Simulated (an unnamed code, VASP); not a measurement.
**ZrH in VASP and in the unnamed code**

```
CELL_PARAMETERS angstrom
3.19028 0.00000 0.00000
0.00000 3.19028 0.00000
0.00000 0.00000 4.99051
ATOMIC_POSITIONS crystal
Zr 0.00000 0.50000 0.00000
Zr 0.50000 0.00000 0.50000
H 0.00000 0.00000 0.75000
H 0.00000 0.00000 0.25000
```

Alike in both runs: task single point; functional PBEsol; k mesh 16 × 16 × 10; occupations gaussian, width 0.1 eV; no spin polarisation.

|  | VASP | unnamed code |
| --- | --- | --- |
| version | VASP 6.6.1 | unnamed code |
| potentials or method | VASP PAW PBE potentials, release 64 (Zr_sv, H), cutoff 520 eV | scalar-relativistic, plane waves, PAW |
| valence electrons in the cell | 26 | 26 |

```tsv
	VASP	unnamed code	unnamed code less VASP
gap on the k mesh at the Fermi level (eV)	none	none	-
pressure (GPa)	0.1	0.1	-0.04
```

VASP's potentials were made for PBE, not for PBEsol. A gap of «none» marks a metal or a gap that the smearing closes.

Run times:

|  | VASP | unnamed code |
| --- | --- | --- |
| wall time | not given | 11 s |
| run on | 1 core | 1 thread |
| processor | Intel Xeon 8259CL | Arm Neoverse V1 |
| launch command | `mpirun -np 1 vasp_std > vasp.out` | `dft run input.yaml --threads 1 --pin off --max-ram 2560MiB --backend cpu --events-out ev --progress --plain --runs-dir out` |

Each run was timed once on a shared host, so it is rough. A run may also have computed things that aren't shown. The unnamed code was a development build.
